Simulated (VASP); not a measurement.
Input of a VASP 6.6.1 run:

File INCAR:

```
SYSTEM = LiBr
ALGO = Normal
EDIFF = 1E-7
EDIFFG = -0.005
ENCUT = 750
GGA_COMPAT = .FALSE.
IBRION = 2
ISIF = 3
ISMEAR = 0
LASPH = .TRUE.
LCHARG = .FALSE.
LREAL = .FALSE.
LWAVE = .FALSE.
NELM = 120
NELMIN = 4
NSW = 70
PREC = Accurate
SIGMA = 0.02
```

KPOINTS

```
k-points
0
G
  8 8 8
  0 0 0
```

POSCAR

```
LiBr
1.0
    0.0000000000      2.7554039787      2.7554039787
    2.7554039787      0.0000000000      2.7554039787
    2.7554039787      2.7554039787      0.0000000000
Li Br
1 1
Direct
    0.0000000000      0.0000000000      0.0000000000
    0.5000000000      0.5000000000      0.5000000000
```

Potentials or basis: VASP PAW LDA potentials, release 64 (Li_sv, Br).

The run is started by

```sh
$ cat potpaw_LDA.64/Li_sv/POTCAR potpaw_LDA.64/Br/POTCAR > POTCAR
$ mpirun -np 1 vasp_std > vasp.out
```

(1) Estimate the relaxed volume.

(2) Predict the space group after relaxing (to 0.1 Å).

(3) Predict the band gap on the k mesh.

(4) What does it give for the relaxed cell?

Results:

(1) 18.71 Å³/atom.

(2) Fm-3m (No. 225).

(3) 5.17 eV.

(4) a = 3.754 Å, b = 3.754 Å, c = 3.754 Å, α = 60.00°, β = 60.00°, γ = 60.00°.

Run time: the LDA cell relaxation behind this (2 atoms in its input) needed 31 s of wall time on one MPI rank of Intel Xeon Platinum 8375C (Ice Lake). The host was shared with other jobs, which can slow a run.
